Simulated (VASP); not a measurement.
# Nb2As (Fm-3m) in VASP: notebook

Runs on Nb2As. Level: PBE. Tasks: single point, relaxation of cell and atoms.

Everything below comes from runs of VASP 6.6.1. Logs are shortened: lines on timing, memory, paths and dates and some standing lists are left out, and cuts for length are marked.

**1. The cell of the first run**

The structure is cubic, space group Fm-3m (No. 225). Conventional cell: a = 6.119 Å, b = 6.119 Å, c = 6.119 Å, α = 90.00°, β = 90.00°, γ = 90.00°. Nb (site symmetry -43m) has 4 As at 2.65 Å and 6 Nb at 3.06 Å within 3.5 Å. As (site symmetry m-3m) has 8 Nb at 2.65 Å within 3.5 Å.

The cell was built from a structure type or drawn by symmetry, and may not be a known phase.

**2. Single point, PBE**

Input file INCAR:

```
SYSTEM = Nb2As
PREC = Accurate ; ENCUT = 520
EDIFF = 1E-6 ; ISMEAR = 0
SIGMA = 0.1 ; LREAL = .False.
LASPH = .True. ; NELM = 100
ALGO = Fast ; ISIF = 2
LWAVE = .False. ; LCHARG = .False.
GGA = PE ; NBANDS = 22
```

Input file KPOINTS:

```
Automatic mesh
0
Gamma
  6 6 6
  0 0 0
```

Input file POSCAR:

```
Nb2As
1.0
    0.0000000000      3.0597373805      3.0597373805
    3.0597373805      0.0000000000      3.0597373805
    3.0597373805      3.0597373805      0.0000000000
Nb As
2 1
Direct
    0.2500000000      0.2500000000      0.2500000000
    0.7500000000      0.7500000000      0.7500000000
    0.5000000000      0.5000000000      0.5000000000
```

Potentials or basis: VASP PAW PBE potentials, release 64 (Nb_sv, As).

Run with:

```
$ cat potpaw_PBE.64/Nb_sv/POTCAR potpaw_PBE.64/As/POTCAR > POTCAR
$ mpirun -np 1 vasp_std > vasp.out
```

OUTCAR:

```text
SYSTEM = Nb2As
   PREC = Accurate
   ENCUT = 520
   EDIFF = 1E-6
   ISMEAR = 0
   LREAL = .False.
   LASPH = .True.
   NELM = 100
   ISIF = 2
   GGA = PE

 ion  position               nearest neighbor table
   1  0.250  0.250  0.250-   3 2.65   3 2.65   3 2.65   3 2.65
   2  0.750  0.750  0.750-   3 2.65   3 2.65   3 2.65   3 2.65
   3  0.500  0.500  0.500-   1 2.65   1 2.65   1 2.65   1 2.65   2 2.65   2 2.65   2 2.65   2 2.65

  LATTYP: Found a face centered cubic cell.
 ALAT       =     6.1194747610

  Lattice vectors:

 A1 = (   0.0000000000,   3.0597373805,   3.0597373805)
 A2 = (   3.0597373805,   0.0000000000,   3.0597373805)
 A3 = (   3.0597373805,   3.0597373805,   0.0000000000)

Analysis of symmetry for initial positions (statically):
=====================================================================
 Subroutine PRICEL returns:
 Original cell was already a primitive cell.

 Routine SETGRP: Setting up the symmetry group for a
 face centered cubic supercell.

 Subroutine GETGRP returns: Found 48 space group operations
 (whereof 48 operations were pure point group operations)
 out of a pool of 48 trial point group operations.

The static configuration has the point symmetry O_h .

Analysis of symmetry for dynamics (positions and initial velocities):
=====================================================================
 Subroutine PRICEL returns:
 Original cell was already a primitive cell.

 Routine SETGRP: Setting up the symmetry group for a
 face centered cubic supercell.

 Subroutine GETGRP returns: Found 48 space group operations
 (whereof 48 operations were pure point group operations)
 out of a pool of 48 trial point group operations.

The dynamic configuration has the point symmetry O_h .

 Subroutine INISYM returns: Found 48 space group operations
 (whereof 48 operations are pure point group operations),
 and found     1 'primitive' translations

----------------------------------------------------------------------------------------

                                     Primitive cell

  volume of cell :      57.2905

  direct lattice vectors                    reciprocal lattice vectors
     0.000000000  3.059737381  3.059737381    -0.163412717  0.163412717  0.163412717
     3.059737381  0.000000000  3.059737381     0.163412717 -0.163412717  0.163412717
     3.059737381  3.059737381  0.000000000     0.163412717  0.163412717 -0.163412717

[... 74 lines left out ...]
   ENCUT  =  520.0 eV  38.22 Ry    6.18 a.u.   8.05  8.05  8.05*2*pi/ulx,y,z
   NELM   =    100;   NELMIN=  2; NELMDL= -5     # of ELM steps
   EDIFF  = 0.1E-05   stopping-criterion for ELM
   LREAL  =      F    real-space projection
   EDIFFG = 0.1E-04   stopping-criterion for IOM
   NSW    =      0    number of steps for IOM
   IBRION =     -1    ionic relax: 0-MD 1-quasi-New 2-CG
   NFREE  =      0    steps in history (QN), initial steepest desc. (CG)
   ISIF   =      2    stress and relaxation
   ISYM   =      2    0-nonsym 1-usesym 2-fastsym
   POTIM  = 0.5000    time-step for ionic-motion
   TEBEG  =    0.0;   TEEND  =   0.0 temperature during run
   PSTRESS=    0.0 pullay stress
   NELECT =      31.0000    total number of electrons
   NUPDOWN=      -1.0000    fix difference up-down
   EMIN   =  10.00;   EMAX   =-10.00  energy-range for DOS
   EFERMI =   0.00;   METHOD = LEGACY
   ISMEAR =     0;   SIGMA  =   0.10  broadening in eV -4-tet -1-fermi 0-gaus
   EFERMI_NEDOS =   21; number of points for ismear=-14 and -15
   IALGO  =     68    algorithm
   IMIX   =      4    mixing-type and parameters
     AMIX     =   0.40;   BMIX     =  1.00
     AMIX_MAG =   1.60;   BMIX_MAG =  1.00
  volume/ion in A,a.u.               =      19.10       128.87
  Fermi-wavevector in a.u.,A,eV,Ry     =   1.334037  2.520965 24.213676  1.779655
  Thomas-Fermi vector in A             =   2.462849
   LORBIT       =      0    0 simple, 1 ext, 2 COOP (PROOUT), +10 PAW based schemes
   GGA     = PE    functional components
   LHFCALC =     F    Hartree Fock is set to
   AEXX    =    0.0000 exact exchange contribution
   IVDW    =     0    specifies the selected vdW correction
   LEPSILON=     F    determine dielectric tensor
   LRPA    =     F    only Hartree local field effects (RPA)
 non-spin polarized calculation
 RMM-DIIS sequential band-by-band and
 Gauss-broadening in eV      SIGMA  =   0.10
  energy-cutoff  :      520.00
  volume of cell :       57.29
 maximum number of plane-waves:      1572
   NGX = 17   NGY = 17   NGZ = 17

 number of electron      31.0000001 magnetization

 Free energy of the ion-electron system (eV)
  ---------------------------------------------------
  ext. energy  EPLUGINS =         0.00000000
  ---------------------------------------------------
  free energy    TOTEN  =       -25.05184103 eV

  energy without entropy =      -25.03542921  energy(sigma->0) =      -25.04363512

 E-fermi :   9.8011     XC(G=0): -11.5397

 val. band max:        9.7993294486   @ k =   0.5000   0.0000   0.0000
 cond. band min:       9.8397501316   @ k =   0.5000   0.0000   0.0000
 fundamental gap:      0.0404206830
 Fermi energy:         9.8010819214

 k-point     1 :       0.0000    0.0000    0.0000
  band No.  band energies     occupation
      1     -45.4913      2.00000
      2     -45.3437      2.00000
      3     -21.7169      2.00000
      4     -21.7169      2.00000
      5     -21.7169      2.00000
      6     -21.3279      2.00000
[... 389 lines left out ...]
     21      13.6103      0.00000
     22      13.7059      0.00000

------------------------ aborting loop because EDIFF is reached ----------------------------------------

  FORCE on cell =-STRESS in cart. coord.  units (eV):
  Direction    XX          YY          ZZ          XY          YZ          ZX
  --------------------------------------------------------------------------------------
  -------------------------------------------------------------------------------------
  Total        0.0567143      0.0567143      0.0567143      0.0000000      0.0000000     -0.0000000
  in kB        1.5860641      1.5860641      1.5860641      0.0000000      0.0000000     -0.0000000
  external PRESSURE =       1.5860641 kB  Pullay stress =       0.0000000 kB

 VOLUME and BASIS-vectors are now :
 -----------------------------------------------------------------------------
  energy-cutoff  :      520.00
  volume of cell :       57.29
      direct lattice vectors                 reciprocal lattice vectors
     0.000000000  3.059737381  3.059737381    -0.163412717  0.163412717  0.163412717
     3.059737381  0.000000000  3.059737381     0.163412717 -0.163412717  0.163412717
     3.059737381  3.059737381  0.000000000     0.163412717  0.163412717 -0.163412717

 POSITION                                       TOTAL-FORCE (eV/Angst)
 -----------------------------------------------------------------------------------
      1.52987      1.52987      1.52987         0.000000      0.000000     -0.000000
      4.58961      4.58961      4.58961        -0.000000     -0.000000      0.000000
      3.05974      3.05974      3.05974        -0.000000     -0.000000     -0.000000
 -----------------------------------------------------------------------------------
    total drift:                               -0.000000     -0.000000      0.000000

  FREE ENERGIE OF THE ION-ELECTRON SYSTEM (eV)
  ---------------------------------------------------
  free  energy   TOTEN  =       -25.0518410311 eV

  energy  without entropy=      -25.0354292130  energy(sigma->0) =      -25.04363512
```

stdout:

```text
POSCAR found type information on POSCAR NbAs
 POSCAR found :  2 types and       3 ions
 scaLAPACK will be used
 LDA part: xc-table for (Slater+PW92), standard interpolation
 POSCAR, INCAR and KPOINTS ok, starting setup
 FFT: planning ... GRIDC
 FFT: planning ... GRID_SOFT
 FFT: planning ... GRID
 WAVECAR not read
 entering main loop
```

Run time: 41 s. Hardware: 1 thread of Intel Xeon Platinum 8259CL at 2.50GHz (Skylake/Cascade Lake), shared host; peak memory 0.18 GiB.

Results:

```
Free energy            : -25.0518 eV
Pressure               : 0.2 GPa
Band gap on the k mesh : zero (an odd number of electrons rules out a gap without spin polarisation)
```

Levels at points of the mesh, in eV from the Fermi level:
```csv
k point,band 11,band 12,band 13,band 14,band 15,band 16,band 17,band 18,band 19,band 20
"(0.00, 0.00, 0.00)",-5.38,-5.38,-2.94,-2.94,-0.17,2.23,2.23,2.23,4.18,4.60
"(0.50, 0.00, 0.00)",-4.44,-4.44,-1.15,-1.15,-0.62,0.00,0.00,0.04,0.04,0.32
"(0.50, 0.50, 0.00)",-3.53,-3.53,-2.77,-2.20,-2.13,0.43,0.43,0.99,0.99,2.58
```

**3. Single point, PBE**

This run uses another cell than the first one, of 20.47 Å³/atom.

Input file INCAR:

```
PREC = Accurate
ENCUT = 520
EDIFF = 1E-6
ISMEAR = 0
SIGMA = 0.1
LREAL = False
LASPH = True
NELM = 60
ALGO = Normal
ISIF = 2
LWAVE = False
LCHARG = False
GGA = PE
NBANDS = 22
```

Input file KPOINTS:

```
regular mesh
0
Gamma
  6 6 6
```

Input file POSCAR:

```
Nb2As
1.0
    0.0000000000      3.1312432500      3.1312432500
    3.1312432500      0.0000000000      3.1312432500
    3.1312432500      3.1312432500      0.0000000000
Nb As
2 1
Direct
    0.2500000000      0.2500000000      0.2500000000
    0.7500000000      0.7500000000      0.7500000000
    0.5000000000      0.5000000000      0.5000000000
```

Potentials or basis: VASP PAW PBE potentials, release 64 (Nb_sv, As).

Run with:

```
$ cat potpaw_PBE.64/Nb_sv/POTCAR potpaw_PBE.64/As/POTCAR > POTCAR
$ mpirun -np 1 vasp_std > vasp.out
```

Wall time 28 s (1 thread of Intel Xeon Platinum 8259CL at 2.50GHz (Skylake/Cascade Lake), shared host); peak memory 0.2 GiB.

Results (log left out):

| Property | Result |
| --- | --- |
| Free energy | -24.9300 eV |
| Pressure | -9.2 GPa |
| Band gap on the k mesh | zero (an odd number of electrons rules out a gap without spin polarisation) |

Levels at points of the mesh, in eV from the Fermi level:
| k point | band 12 | band 13 | band 14 | band 15 | band 16 | band 17 | band 18 | band 19 |
| --- | --- | --- | --- | --- | --- | --- | --- | --- |
| (0.00, 0.00, 0.00) | -5.02 | -2.69 | -2.69 | -0.35 | 2.02 | 2.02 | 2.02 | 3.76 |
| (0.50, 0.00, 0.00) | -4.21 | -1.05 | -1.05 | -0.54 | 0.01 | 0.01 | 0.04 | 0.04 |
| (0.50, 0.50, 0.00) | -3.42 | -2.54 | -2.07 | -1.94 | 0.41 | 0.41 | 0.92 | 0.92 |

Caveat: the cell stands under tension.

**4. Relaxation of cell and atoms, PBE**

This run uses another cell than the first one, of 20.47 Å³/atom.

Input file INCAR:

```
SYSTEM = Nb2As
PREC = Accurate ; ENCUT = 600
EDIFF = 1E-6 ; ISMEAR = 0
SIGMA = 0.1 ; LREAL = .FALSE.
LASPH = .TRUE. ; NELM = 100
ALGO = Normal ; ISIF = 3
LWAVE = .FALSE. ; LCHARG = .FALSE.
GGA = PE ; IBRION = 2
NSW = 90 ; EDIFFG = -0.04
```

Input file KPOINTS:

```
regular mesh
0
G
  6 6 6
  0 0 0
```

POSCAR is that of step 3.

Potentials or basis: VASP PAW PBE potentials, release 64 (Nb_sv, As).

Run with:

```
$ cat potpaw_PBE.64/Nb_sv/POTCAR potpaw_PBE.64/As/POTCAR > POTCAR
$ mpirun -np 1 vasp_std > vasp.out
```

OUTCAR:

```text
SYSTEM = Nb2As
   PREC = Accurate
   ENCUT = 600
   EDIFF = 1E-6
   ISMEAR = 0
   LREAL = .FALSE.
   LASPH = .TRUE.
   NELM = 100
   ISIF = 3
   GGA = PE
   IBRION = 2
   NSW = 90
   EDIFFG = -0.04

 ion  position               nearest neighbor table
   1  0.250  0.250  0.250-   3 2.71   3 2.71   3 2.71   3 2.71
   2  0.750  0.750  0.750-   3 2.71   3 2.71   3 2.71   3 2.71
   3  0.500  0.500  0.500-   1 2.71   1 2.71   1 2.71   1 2.71   2 2.71   2 2.71   2 2.71   2 2.71

  LATTYP: Found a face centered cubic cell.
 ALAT       =     6.2624865000

  Lattice vectors:

 A1 = (   0.0000000000,   3.1312432500,   3.1312432500)
 A2 = (   3.1312432500,   0.0000000000,   3.1312432500)
 A3 = (   3.1312432500,   3.1312432500,   0.0000000000)

Analysis of symmetry for initial positions (statically):
=====================================================================
 Subroutine PRICEL returns:
 Original cell was already a primitive cell.
[... 207 lines left out ...]
 fundamental gap:      0.0487339332
 Fermi energy:        11.1814298162

 k-point     1 :       0.0000    0.0000    0.0000
  band No.  band energies     occupation
      1     -43.9883      2.00000
      2     -43.7587      2.00000
      3     -20.3034      2.00000
      4     -20.3034      2.00000
      5     -20.3034      2.00000
      6     -19.7652      2.00000
[... 377 lines left out ...]
--------------------------------------- Ionic step        3  -------------------------------------------

 number of electron      30.9999999 magnetization

 Free energy of the ion-electron system (eV)
  ---------------------------------------------------
  ext. energy  EPLUGINS =         0.00000000
  ---------------------------------------------------
  free energy    TOTEN  =       -25.05283310 eV

  energy without entropy =      -25.03654568  energy(sigma->0) =      -25.04468939

 E-fermi :   9.7625     XC(G=0): -11.5249

 val. band max:        9.7613192559   @ k =   0.5000   0.0000   0.0000
 cond. band min:       9.8011769314   @ k =   0.5000   0.0000   0.0000
 fundamental gap:      0.0398576755
 Fermi energy:         9.7625052446

 k-point     1 :       0.0000    0.0000    0.0000
  band No.  band energies     occupation
      1     -45.5346      2.00000
      2     -45.3890      2.00000
      3     -21.7581      2.00000
      4     -21.7581      2.00000
      5     -21.7581      2.00000
      6     -21.3728      2.00000
[... 371 lines left out ...]
  FREE ENERGIE OF THE ION-ELECTRON SYSTEM (eV)
  ---------------------------------------------------
  free  energy   TOTEN  =       -25.0528331038 eV

  energy  without entropy=      -25.0365456775  energy(sigma->0) =      -25.04468939

 reached required accuracy - stopping structural energy minimisation
```

OSZICAR:

```text
N       E                     dE             d eps       ncg     rms          rms(c)
DAV:   1     0.362667103821E+03    0.36267E+03   -0.17982E+04   608   0.176E+03
DAV:   2     0.545828982194E+01   -0.35721E+03   -0.34869E+03   723   0.641E+02
DAV:   3    -0.239365887511E+02   -0.29395E+02   -0.28181E+02  1136   0.136E+02
[... 55 lines left out ...]
DAV:   5    -0.250397573255E+02   -0.35123E-01   -0.10765E-01  1164   0.226E+00    0.835E-01
DAV:   6    -0.250525720898E+02   -0.12815E-01   -0.28866E-02   948   0.140E+00    0.661E-02
DAV:   7    -0.250528817923E+02   -0.30970E-03   -0.36715E-03  1065   0.407E-01    0.906E-02
DAV:   8    -0.250528264796E+02    0.55313E-04   -0.32401E-04   877   0.155E-01    0.712E-03
DAV:   9    -0.250528325489E+02   -0.60693E-05   -0.53453E-05  1003   0.418E-02    0.740E-03
DAV:  10    -0.250528331038E+02   -0.55491E-06   -0.66111E-06   480   0.101E-02
   3 F= -.25052833E+02 E0= -.25044689E+02  d E =-.123197E+00
```

CONTCAR:

```text
Nb2As
   1.00000000000000
    -0.0000000000000000    3.0628597258872858    3.0628597258872858
     3.0628597258872858    0.0000000000000000    3.0628597258872858
     3.0628597258872858    3.0628597258872858   -0.0000000000000000
  Nb              As
     2     1
Direct
     0.2500000000000000    0.2500000000000000    0.2500000000000000
     0.7500000000000000    0.7500000000000000    0.7500000000000000
     0.5000000000000000    0.5000000000000000    0.5000000000000000

  0.00000000E+00  0.00000000E+00  0.00000000E+00
  0.00000000E+00  0.00000000E+00  0.00000000E+00
  0.00000000E+00  0.00000000E+00  0.00000000E+00
```

It took 1.8 min on 1 thread of Intel Xeon Platinum 8259CL at 2.50GHz (Skylake/Cascade Lake), shared host; peak memory 0.23 GiB.

Results:

```
Free energy                           : -25.0528 eV
Relaxed volume                        : 19.16 Å³/atom
Relaxed cell                          : a = 4.332 Å, b = 4.332 Å, c = 4.332 Å, α = 60.00°, β = 60.00°, γ = 60.00°
Space group after relaxing (to 0.1 Å) : Fm-3m (No. 225)
Energy gained by relaxing             : 41.1 meV/atom
Ionic steps                           : 3
Pressure after relaxing               : -0.3 GPa
Band gap on the k mesh                : zero (an odd number of electrons rules out a gap without spin polarisation)
```

The path:
| step | energy change (eV) | largest force (eV/Å) | pressure (GPa) | volume (Å³) |
| --- | --- | --- | --- | --- |
| 1 | 0.0000 | 0.0000 | -9.16 | 61.40 |
| 2 | 0.2151 | 0.0000 | 20.61 | 51.58 |
| 3 | -0.1232 | 0.0000 | -0.33 | 57.47 |

Final structure:
```yaml
crystal:
  lattice:
    - [0.00000, 3.06286, 3.06286]
    - [3.06286, 0.00000, 3.06286]
    - [3.06286, 3.06286, 0.00000]
  atoms:
    - { symbol: Nb, position: [0.25000, 0.25000, 0.25000] }
    - { symbol: Nb, position: [0.75000, 0.75000, 0.75000] }
    - { symbol: As, position: [0.50000, 0.50000, 0.50000] }
```

**5. Overview**

| task | cell | cutoff (eV) | gap on the mesh (eV) | pressure (GPa) |
| --- | --- | --- | --- | --- |
| single point | a = 4.327 Å, angles 60.0°, 3 atoms | 520 | none | 0.2 |
| single point | a = 4.428 Å, angles 60.0°, 3 atoms | 520 | none | -9.2 |
| relaxation of cell and atoms | relaxed from a = 4.428 Å, angles 60.0°, 3 atoms | 600 | none | -0.3 |

Alike in all rows: level PBE; potentials or basis VASP PAW PBE potentials, release 64 (Nb_sv, As); no spin polarisation; k mesh 6 × 6 × 6; smearing gaussian 0.1 eV.

Caveats: the cell stands under tension (at least some runs).

Absolute energies hang on the potentials; compare differences alone.
